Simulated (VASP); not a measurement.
Crystal: PbSe.

```xyz
2
Lattice="0.0000 3.0908 3.0908 3.0908 0.0000 3.0908 3.0908 3.0908 0.0000" Properties=species:S:1:pos:R:3 pbc="T T T"
Pb    0.0000    0.0000    0.0000
Se    3.0908    3.0908    3.0908
```

| Property | Result |
| --- | --- |
| Program | VASP 6.6.1 |
| Task | relaxation of cell and atoms |
| Functional | LDA |
| Potentials or basis | VASP PAW LDA potentials, release 64 (Pb_d, Se) |
| Cutoff | 500 eV |
| k mesh | 10 × 10 × 10 |
| Occupations | gaussian, width 0.01 eV |
| Spin | no spin polarisation |

At the start: pressure -3.3 GPa; volume 29.53 Å³/atom.

Where does the relaxation end?

Over 20 steps the energy falls by 21.0 meV/atom and the volume is 27.63 Å³/atom (-6.4 %); space group Fm-3m (No. 225, to 0.1 Å) before and after.

Step by step:
```tsv
step	energy change (eV)	largest force (eV/Å)	pressure (GPa)	volume (Å³)
1	0.0000	0.0000	-3.34	59.05
2	-0.0365	0.0000	1.40	53.94
3	-0.0421	0.0000	0.03	55.23
4	-0.0421	0.0000	-0.04	55.30
5	-0.0421	0.0000	-0.05	55.30
6	-0.0421	0.0000	-0.04	55.30
7	-0.0421	0.0000	-0.04	55.30
8	-0.0421	0.0000	-0.04	55.30
9	-0.0421	0.0000	-0.04	55.30
10	-0.0421	0.0000	-0.04	55.30
11	-0.0421	0.0000	-0.04	55.30
12	-0.0421	0.0000	-0.04	55.30
13	-0.0421	0.0000	-0.04	55.30
14	-0.0421	0.0000	-0.04	55.30
15	-0.0421	0.0000	-0.04	55.29
16	-0.0421	0.0000	-0.03	55.28
17	-0.0421	0.0000	-0.01	55.27
18	-0.0421	0.0000	0.03	55.23
19	-0.0421	0.0000	0.02	55.25
20	-0.0421	0.0000	0.00	55.26
```

Final structure:
```
Pb Se
1.0
     0.00000    3.02316    3.02316
     3.02316    0.00000    3.02316
     3.02316    3.02316    0.00000
Pb Se
1 1
Direct
  0.00000 0.00000 0.00000
  0.50000 0.50000 0.50000
```

Timing: the LDA cell relaxation behind this (2 atoms in its input) took 2.7 min (wall time) on one MPI rank of Intel Xeon 8481C. Launch command: `mpirun -np 1 vasp_std > vasp.out`. The host was shared, so the time is rough.
